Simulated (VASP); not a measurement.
# Ir (Im-3m) in VASP: single point with PBEsol

Aim: the single point of Ir with PBEsol.

Program: VASP 6.6.1. These are calculated values, not measurements. Logs are shortened: lines on timing, memory, paths and dates and some standing lists are left out, and cuts for length are marked.

**1. The cell of the first run**

Symmetry: Im-3m, No. 229, cubic system. The conventional cell has a = 3.076 Å, b = 3.076 Å, c = 3.076 Å, α = 90.00°, β = 90.00°, γ = 90.00°. Ir (site symmetry m-3m) has 14 Ir at 2.66 to 3.08 Å within 3.5 Å.

This isn't the form of Ir at room conditions, which is fcc.

**2. Single point, PBEsol**

File INCAR:

```
PREC = Accurate
ENCUT = 500
EDIFF = 1E-6
ISMEAR = 0
SIGMA = 0.1
LREAL = F
LASPH = T
NELM = 120
ALGO = Normal
ISIF = 2
LWAVE = F
LCHARG = F
GGA = PS
NBANDS = 10
GGA_COMPAT = F
```

File KPOINTS:

```
regular mesh
0
Gamma
  20 20 20
```

File POSCAR:

```
Ir
1.0
   -1.5380992567      1.5380992567      1.5380992567
    1.5380992567     -1.5380992567      1.5380992567
    1.5380992567      1.5380992567     -1.5380992567
Ir
1
Direct
    0.0000000000      0.0000000000      0.0000000000
```

Potentials or basis: VASP PAW PBE potentials, release 64 (Ir).

Launch:

```
$ cat potpaw_PBE.64/Ir/POTCAR > POTCAR
$ mpirun -np 1 vasp_std > vasp.out
```

OUTCAR:

```text
PREC = Accurate
   ENCUT = 500
   EDIFF = 1E-6
   ISMEAR = 0
   LREAL = F
   LASPH = T
   NELM = 120
   ISIF = 2
   GGA = PS

 ion  position               nearest neighbor table
   1  0.000  0.000  0.000-

  LATTYP: Found a body centered cubic cell.
 ALAT       =     3.0761985134

  Lattice vectors:

 A1 = (  -1.5380992567,   1.5380992567,   1.5380992567)
 A2 = (   1.5380992567,  -1.5380992567,   1.5380992567)
 A3 = (   1.5380992567,   1.5380992567,  -1.5380992567)

Analysis of symmetry for initial positions (statically):
=====================================================================
 Subroutine PRICEL returns:
 Original cell was already a primitive cell.

 Routine SETGRP: Setting up the symmetry group for a
 body centered cubic supercell.

 Subroutine GETGRP returns: Found 48 space group operations
 (whereof 48 operations were pure point group operations)
 out of a pool of 48 trial point group operations.

The static configuration has the point symmetry O_h .

Analysis of symmetry for dynamics (positions and initial velocities):
=====================================================================
 Subroutine PRICEL returns:
 Original cell was already a primitive cell.

 Routine SETGRP: Setting up the symmetry group for a
 body centered cubic supercell.

 Subroutine GETGRP returns: Found 48 space group operations
 (whereof 48 operations were pure point group operations)
 out of a pool of 48 trial point group operations.

The dynamic configuration has the point symmetry O_h .

 Subroutine INISYM returns: Found 48 space group operations
 (whereof 48 operations are pure point group operations),
 and found     1 'primitive' translations

----------------------------------------------------------------------------------------

                                     Primitive cell

  volume of cell :      14.5550

  direct lattice vectors                    reciprocal lattice vectors
    -1.538099257  1.538099257  1.538099257     0.000000000  0.325076550  0.325076550
     1.538099257 -1.538099257  1.538099257     0.325076550  0.000000000  0.325076550
     1.538099257  1.538099257 -1.538099257     0.325076550  0.325076550  0.000000000

  length of vectors
     2.664066060  2.664066060  2.664066060     0.459727666  0.459727666  0.459727666

  position of ions in fractional coordinates (direct lattice)
     0.000000000  0.000000000  0.000000000

  ion indices of the primitive-cell ions
[... 78 lines left out ...]
   IBRION =     -1    ionic relax: 0-MD 1-quasi-New 2-CG
   NFREE  =      0    steps in history (QN), initial steepest desc. (CG)
   ISIF   =      2    stress and relaxation
   ISYM   =      2    0-nonsym 1-usesym 2-fastsym
   POTIM  = 0.5000    time-step for ionic-motion
   TEBEG  =    0.0;   TEEND  =   0.0 temperature during run
   PSTRESS=    0.0 pullay stress
   NELECT =       9.0000    total number of electrons
   NUPDOWN=      -1.0000    fix difference up-down
   EMIN   =  10.00;   EMAX   =-10.00  energy-range for DOS
   EFERMI =   0.00;   METHOD = LEGACY
   ISMEAR =     0;   SIGMA  =   0.10  broadening in eV -4-tet -1-fermi 0-gaus
   EFERMI_NEDOS =   21; number of points for ismear=-14 and -15
   IALGO  =     38    algorithm
   IMIX   =      4    mixing-type and parameters
     AMIX     =   0.40;   BMIX     =  1.00
     AMIX_MAG =   1.60;   BMIX_MAG =  1.00
  volume/ion in A,a.u.               =      14.56        98.22
  Fermi-wavevector in a.u.,A,eV,Ry     =   1.394712  2.635624 26.466359  1.945222
  Thomas-Fermi vector in A             =   2.518235
   LORBIT       =      0    0 simple, 1 ext, 2 COOP (PROOUT), +10 PAW based schemes
   GGA     = PS    functional components
   LHFCALC =     F    Hartree Fock is set to
   AEXX    =    0.0000 exact exchange contribution
   IVDW    =     0    specifies the selected vdW correction
   LEPSILON=     F    determine dielectric tensor
   LRPA    =     F    only Hartree local field effects (RPA)
 non-spin polarized calculation
 Gauss-broadening in eV      SIGMA  =   0.10
  energy-cutoff  :      500.00
  volume of cell :       14.56
 maximum number of plane-waves:       382
   NGX =  9   NGY =  9   NGZ =  9

 number of electron       9.0000000 magnetization

 Free energy of the ion-electron system (eV)
  ---------------------------------------------------
  ext. energy  EPLUGINS =         0.00000000
  ---------------------------------------------------
  free energy    TOTEN  =        -9.14938948 eV

  energy without entropy =       -9.13427891  energy(sigma->0) =       -9.14183419

 E-fermi :   9.5371     XC(G=0): -13.9183

 val. band max:        9.5332481846   @ k =   0.4000   0.1000   0.1000
 cond. band min:       9.5392176967   @ k =   0.2500   0.2500   0.1000
 fundamental gap:      0.0059695121
 Fermi energy:         9.5371421895

 k-point     1 :       0.0000    0.0000    0.0000
  band No.  band energies     occupation
      1      -1.1196      2.00000
      2       5.9299      2.00000
      3       5.9299      2.00000
      4       5.9299      2.00000
      5       8.9977      2.00000
      6       8.9977      2.00000
      7      26.4547      0.00000
      8      26.4547      0.00000
      9      26.4547      0.00000
     10      37.3561      0.00000
[... 287 lines left out ...]
 k-point    24 :       0.2500    0.1000   -0.0000
  band No.  band energies     occupation
      1       2.0414      2.00000
      2       4.7180      2.00000
      3       5.6836      2.00000
      4       8.3851      2.00000
      5       9.3708      1.98137
      6       9.7727      0.00086
      7      23.1366      0.00000
      8      25.0534      0.00000
      9      28.9568      0.00000
     10      31.0090      0.00000

 [... further k-points ...]

------------------------ aborting loop because EDIFF is reached ----------------------------------------

  FORCE on cell =-STRESS in cart. coord.  units (eV):
  Direction    XX          YY          ZZ          XY          YZ          ZX
  --------------------------------------------------------------------------------------
  -------------------------------------------------------------------------------------
  Total        0.0770513      0.0770513      0.0770513      0.0000000      0.0000000      0.0000000
  in kB        8.4815913      8.4815913      8.4815913      0.0000000      0.0000000      0.0000000
  external PRESSURE =       8.4815913 kB  Pullay stress =       0.0000000 kB

 VOLUME and BASIS-vectors are now :
 -----------------------------------------------------------------------------
  energy-cutoff  :      500.00
  volume of cell :       14.56
      direct lattice vectors                 reciprocal lattice vectors
    -1.538099257  1.538099257  1.538099257     0.000000000  0.325076550  0.325076550
     1.538099257 -1.538099257  1.538099257     0.325076550  0.000000000  0.325076550
     1.538099257  1.538099257 -1.538099257     0.325076550  0.325076550  0.000000000

 POSITION                                       TOTAL-FORCE (eV/Angst)
 -----------------------------------------------------------------------------------
      0.00000      0.00000      0.00000        -0.000000     -0.000000      0.000000
 -----------------------------------------------------------------------------------
    total drift:                                0.000000     -0.000000      0.000000

  FREE ENERGIE OF THE ION-ELECTRON SYSTEM (eV)
  ---------------------------------------------------
  free  energy   TOTEN  =        -9.1493894754 eV

  energy  without entropy=       -9.1342789087  energy(sigma->0) =       -9.14183419
```

Wall time 22 s (1 thread of Intel Xeon 8481C, shared host); peak memory 0.15 GiB.

Results:

| Property | Result |
| --- | --- |
| Free energy | -9.1494 eV |
| Pressure | 0.8 GPa |
| Band gap on the k mesh | zero (an odd number of electrons rules out a gap without spin polarisation) |

Caveat: the PAW data sets were made with another functional, which shifts forces and pressure a little; spin-orbit coupling is left out, which moves the levels of the heavy elements.
